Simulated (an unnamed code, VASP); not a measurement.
# One calculation of PbO2, two programs

```xyz
6
Lattice="5.0657 0.0000 0.0000 0.0000 5.0657 0.0000 0.0000 0.0000 3.4492" Properties=species:S:1:pos:R:3 pbc="T T T"
Pb    0.0000    0.0000    0.0000
Pb    2.5329    2.5329    1.7246
O     1.5585    1.5585    0.0000
O     0.9743    4.0914    1.7246
O     4.0914    0.9743    1.7246
O     3.5072    3.5072    0.0000
```

Alike in both runs: task relaxation of cell and atoms; functional PBE; dispersion D3(BJ); k mesh 8 × 8 × 10; occupations gaussian, width 0.01 eV; no spin polarisation.

|  | VASP | unnamed code |
| --- | --- | --- |
| version | VASP 6.6.1 | unnamed code |
| potentials or method | VASP PAW PBE potentials, release 64 (Pb_d, O) | scalar-relativistic, plane waves, PAW |
| plane-wave cutoff (eV) | 600 | 420 |
| valence electrons in the cell | 52 | 52 |

```csv
,VASP,unnamed code,unnamed code less VASP
"gap on the k mesh at the Fermi level, each at its own relaxed structure (eV)",0.05,0.05,-0.001
relaxed volume (Å³/atom),14.51,14.50,-0.006
relaxed length of the cell vector where the two differ most in proportion (Å),3.441,3.440,-0.0016
```

Spin-orbit coupling is off throughout.

Run times:

- unnamed code: 81 s of wall time on 1 thread of an Arm Neoverse V2, started by `dft run input.yaml --threads 1 --pin off --max-ram 2560MiB --backend cpu --events-out ev --progress --plain --runs-dir out`.

Each time is that of a single run on a host shared with other jobs, which can slow it. The unnamed code's time covers its whole relaxation, of 7 steps. The unnamed code was a development build.
